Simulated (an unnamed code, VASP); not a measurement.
# SiGe6 in VASP and in the unnamed code

The input INCAR:

```
PREC = Accurate ; ENCUT = 600
EDIFF = 1E-7 ; ISMEAR = 0
SIGMA = 0.1 ; LREAL = False
LASPH = True ; NELM = 60
ALGO = Fast ; ISIF = 3
LWAVE = False ; LCHARG = False
GGA = PE ; IBRION = 2
NSW = 100 ; EDIFFG = -0.01
KPAR = 4
```

Contents of KPOINTS:

```
Automatic mesh
0
Gamma
  8 8 6
```

The input POSCAR:

```
SiGe6
1.0
    2.6334952193     -4.6224113398      0.0000000000
    2.6334952193      4.6224113398      0.0000000000
    0.0000000000      0.0000000000      5.8292352420
Si Ge
1 6
Direct
    0.5000000000      0.5000000000      0.5000000000
    0.2920860193      0.7079139807      0.7819036687
    0.7079139807      0.2920860193      0.7819036687
    0.7079139807      0.2920860193      0.2180963313
    0.2920860193      0.7079139807      0.2180963313
    0.0000000000      0.0000000000      0.7283233177
    0.0000000000      0.0000000000      0.2716766823
```

Input for the unnamed code:

```yaml
crystal:
  lattice:
    - [2.6334952193, -4.6224113398, 0.0]
    - [2.6334952193, 4.6224113398, 0.0]
    - [0.0, 0.0, 5.829235242]
  atoms:
    - { symbol: Si, position: [0.5, 0.5, 0.5] }
    - { symbol: Ge, position: [0.2920860193, 0.7079139807, 0.7819036687] }
    - { symbol: Ge, position: [0.7079139807, 0.2920860193, 0.7819036687] }
    - { symbol: Ge, position: [0.7079139807, 0.2920860193, 0.2180963313] }
    - { symbol: Ge, position: [0.2920860193, 0.7079139807, 0.2180963313] }
    - { symbol: Ge, position: [0.0, 0.0, 0.7283233177] }
    - { symbol: Ge, position: [0.0, 0.0, 0.2716766823] }
basis:
  ecutwfc: 420
kpoints:
  mp_grid: { grid: [8, 8, 6] }
hamiltonian:
  xc: pbe
scf:
  occupations: { method: gaussian, width: 0.1 }
output:
  forces: true
  stress: true
  eigenvalues: true
relax:
  adjacent_minimum: "off"
  f_tol: 0.01
  max_steps: 80
  cell: { stress_tol: 0.05 }
```

Alike in both runs: task relaxation of cell and atoms; functional PBE; k mesh 8 × 8 × 6; occupations gaussian, width 0.1 eV; no spin polarisation.

```csv
,VASP,unnamed code
version,VASP 6.6.1,unnamed code
potentials or method,"VASP PAW PBE potentials, release 64 (Si, Ge_d)","scalar-relativistic, plane waves, PAW"
plane-wave cutoff (eV),600,420
valence electrons in the cell,88,88
```

|  | VASP | unnamed code | unnamed code less VASP |
| --- | --- | --- | --- |
| gap on the k mesh at the Fermi level, each at its own relaxed structure (eV) | none | none | - |
| relaxed volume (Å³/atom) | 20.16 | 20.16 | -0.004 |
| relaxed length of the cell vector where the two differ most in proportion (Å) | 5.833 | 5.828 | -0.0044 |

A gap of «none» marks a metal or a gap that the smearing closes.

Time and hardware:

|  | VASP | unnamed code |
| --- | --- | --- |
| wall time | not given | 7.0 min |
| run on | 4 cores (one MPI rank each) | 1 thread |
| processor | virtual AMD Turin | Arm Neoverse V2 |
| launch command | `mpirun -np 4 vasp_std > vasp.out` | `dft run input.yaml --threads 1 --pin off --max-ram 2560MiB --backend cpu --events-out ev --progress --plain --runs-dir out` |

Each run was timed once on a shared host, so it is rough. The unnamed code's time covers its whole relaxation, of 10 steps. The unnamed code was a development build.
